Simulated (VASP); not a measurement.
Write the native input for VASP 6.6.1 that does the following.

```yaml
Task: single point
Functional: LDA
Potentials_or_basis: VASP PAW LDA potentials, release 64 (Pb_d)
Cutoff: 500 eV
k_mesh: 10 × 10 × 10
Occupations: fermi-dirac, width 0.1 eV
Spin: non-collinear spin, zero start, spin-orbit coupling
Starting_moments: "[[0.0, 0.0, 0.0]] μB"
Dipole_correction: no
Further_INCAR_settings: ALGO = Normal; EDIFF = 1e-06; NBANDS = 25
```

The structure of Pb lies in POSCAR:

```
Pb
1.0
    3.1452283548      0.0000000000      0.0000000000
    0.0000000000      3.1452283548      0.0000000000
    0.0000000000      0.0000000000      3.1452283548
Pb
1
Direct
    0.0000000000      0.0000000000      0.0000000000
```

This isn't the form of Pb at room conditions, which is fcc.

The input as run:

INCAR

```
ALGO = Normal
EDIFF = 1E-6
ENCUT = 500
GGA = CA
GGA_COMPAT = False
ISIF = 2
ISMEAR = -1
LASPH = True
LCHARG = False
LNONCOLLINEAR = True
LORBIT = 11
LORBMOM = True
LREAL = False
LSORBIT = True
LWAVE = False
MAGMOM = 0 0 0
NBANDS = 25
NELM = 200
PREC = Accurate
SIGMA = 0.1
```

KPOINTS

```
k-points
0
Gamma
  10 10 10
```

Potentials or basis: VASP PAW LDA potentials, release 64 (Pb_d).

The run is started by

```console
$ cat potpaw_LDA.64/Pb_d/POTCAR > POTCAR
$ mpirun -np 1 vasp_ncl > vasp.out
```

Results of the run:

```json
{
  "Pressure": "0.4 GPa",
  "Net moment": "0.00 μB per cell",
  "Valence electrons inside the program's atomic spheres": "Pb 12.03"
}
```

It took 41 s on 1 thread of Intel Xeon 8481C, on a shared host, peak memory 0.2 GiB.
